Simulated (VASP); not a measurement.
Input of a VASP 6.6.1 run:

INCAR

```
  PREC = Accurate
  ENCUT = 520
  EDIFF = 1E-7
  ISMEAR = 0
  SIGMA = 0.1
  LREAL = F
  LASPH = T
  NELM = 80
  ALGO = Normal
  ISIF = 2
  LWAVE = F
  LCHARG = F
  GGA = PE
  NBANDS = 29
```

KPOINTS

```
regular mesh
0
Gamma
  4 4 4
```

The input POSCAR:

```
PtSeS4
1.0
    4.8978849200      0.0000000000      0.0000000000
    0.0000000000      4.8978849200      0.0000000000
    0.0000000000      0.0000000000      4.8978849200
Pt Se S
1 1 4
Direct
    0.0000000000      0.0000000000      0.0000000000
    0.5000000000      0.5000000000      0.5000000000
    0.1480000000      0.1480000000      0.1480000000
    0.1480000000      0.8520000000      0.8520000000
    0.8520000000      0.8520000000      0.1480000000
    0.8520000000      0.1480000000      0.8520000000
```

Potentials or basis: VASP PAW PBE potentials, release 64 (Pt, Se, S).

Run with:

```sh
$ cat potpaw_PBE.64/Pt/POTCAR potpaw_PBE.64/Se/POTCAR potpaw_PBE.64/S/POTCAR > POTCAR
$ mpirun -np 1 vasp_std > vasp.out
```

Task: Predict the largest force.

Result: 189.455 eV/Å.

Task: What does it give for the band gap on the k mesh?

Result: Zero (bands 20 and 21 overlap by 0.65 eV).

Task: Estimate the pressure.

Result: 429.2 GPa.

Forces in eV/Å, atoms in the order of the input:
```
Pt     0.000    0.000    0.000
Se     0.000    0.000    0.000
S    109.382  109.382  109.382
S    109.382 -109.382 -109.382
S   -109.382 -109.382  109.382
S   -109.382  109.382 -109.382
```

Caveat: atoms lie so close that the PAW spheres overlap strongly, which falsifies energies and pressures; the cell stands under pressure; spin-orbit coupling is left out, which moves the levels of the heavy elements; forces of over 1 eV/Å act on the atoms, so gaps and moduli don't describe the material at rest.

The PBE single point behind this (6 atoms in its input) took 83 s on one MPI rank of Intel Xeon 8259CL. The host was shared with other jobs, which can slow a run.
